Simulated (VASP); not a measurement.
MoH3, 4 atoms in the cell. The structure is orthorhombic, space group Cmmm (No. 65). Conventional cell: a = 2.985 Å, b = 6.229 Å, c = 2.818 Å, α = 90.00°, β = 90.00°, γ = 90.00°. H (site symmetry m2m) has 4 H at 1.67 to 1.84 Å and 3 Mo at 1.90 to 1.93 Å within 2.2 Å. H (site symmetry mmm) has 4 H at 1.84 Å and 4 Mo at 2.05 Å within 2.4 Å. Mo (site symmetry mmm) has 10 H at 1.90 to 2.05 Å within 2.5 Å. The cell was generated, and may not be a known phase.

```yaml
Program: VASP 6.6.1
Task: relaxation of cell and atoms
Functional: PBE
Potentials_or_basis: VASP PAW PBE potentials, release 64 (H, Mo_sv)
Cutoff: 600 eV
k_mesh: 14 × 14 × 12
Occupations: gaussian, width 0.1 eV
Spin: no spin polarisation
Dipole_correction: no
Further_INCAR_settings: ALGO = Normal; EDIFF = 1e-06; IBRION = 2; EDIFFG = -0.01; NSW = 100; ISIF = 3
```

Potentials or basis: VASP PAW PBE potentials, release 64 (H, Mo_sv).

Launch:

```bash
$ cat potpaw_PBE.64/H/POTCAR potpaw_PBE.64/Mo_sv/POTCAR > POTCAR
$ mpirun -np 1 vasp_std > vasp.out
```

Hardware: 1 thread of Intel(R) Xeon(R) Platinum 8259CL CPU @ 2.50GHz (Skylake/Cascade Lake), on a shared host.

Task: Estimate the wall time of this run.

Result: It took 5.3 min on 1 thread of Intel(R) Xeon(R) Platinum 8259CL CPU @ 2.50GHz (Skylake/Cascade Lake), with other jobs on the host, peak memory 0.29 GiB. Counts: scf iterations 39, k points 399, ion steps 6.
